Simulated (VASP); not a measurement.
Here is a VASP 6.6.1 calculation.

INCAR

```
PREC     = Accurate       # precision mode
ENCUT    = 520            # plane-wave cutoff, eV
EDIFF    = 1E-6           # SCF threshold, eV
ISMEAR   = 0              # smearing method
SIGMA    = 0.1            # smearing width, eV
LREAL    = False          # projectors in reciprocal space
LASPH    = True           # aspherical terms in the spheres
NELM     = 120            # most SCF steps
ALGO     = Normal         # electronic algorithm
ISIF     = 2              # what is computed and relaxed
LWAVE    = False          # write WAVECAR
LCHARG   = True           # write CHGCAR
LDIPOL   = True         
IDIPOL   = 3            
DIPOL    = 0.5 0.5 0.348
GGA      = PE             # functional
IVDW     = 12             # dispersion correction
LELF     = True           # ELF
LVHAR    = True         
LVACPOTAV= True         
NBANDS   = 42             # bands
GGA_COMPAT= False        
NELMDL   = -8
```

The input KPOINTS:

```
Automatic mesh
0
Gamma
  6 6 1
```

File POSCAR:

```
Ga2Sb2CO
1.0
    4.3343814647      0.0000000000      0.0000000000
   -2.1671907324      3.7536844581      0.0000000000
    0.0000000000      0.0000000000     23.6197422994
Sb Ga O C
2 2 1 1
Direct
    0.0000000000      0.0000000000      0.1693498578
    0.3333333333      0.6666666667      0.3259656336
    0.3333333333      0.6666666667      0.2068080104
    0.6666666667      0.3333333333      0.3585874135
    0.6666666667      1.2222222222      0.4898335533
    0.6666666667      1.2222222222      0.5385216375
```

Potentials or basis: VASP PAW PBE potentials, release 64 (Sb_d_GW, Ga_d, O, C).

Command:

```sh
$ cat potpaw_PBE.64/Sb_d_GW/POTCAR potpaw_PBE.64/Ga_d/POTCAR potpaw_PBE.64/O/POTCAR potpaw_PBE.64/C/POTCAR > POTCAR
$ mpirun -np 1 vasp_std > vasp.out
```

(1) Estimate the band gap on the k mesh.

(2) Estimate the dispersion energy per atom.

(3) Predict the largest force.

Results:

(1) 0.07 eV.

(2) -0.167 eV.

(3) 0.738 eV/Å.

Caveat: spin-orbit coupling is left out, which moves the levels of the heavy elements.

Timing: the PBE+D3(BJ) single point behind this (6 atoms in its input) needed 19 min of wall time on one MPI rank of Intel Xeon Platinum 8259CL (Skylake/Cascade Lake). The host was shared with other jobs.
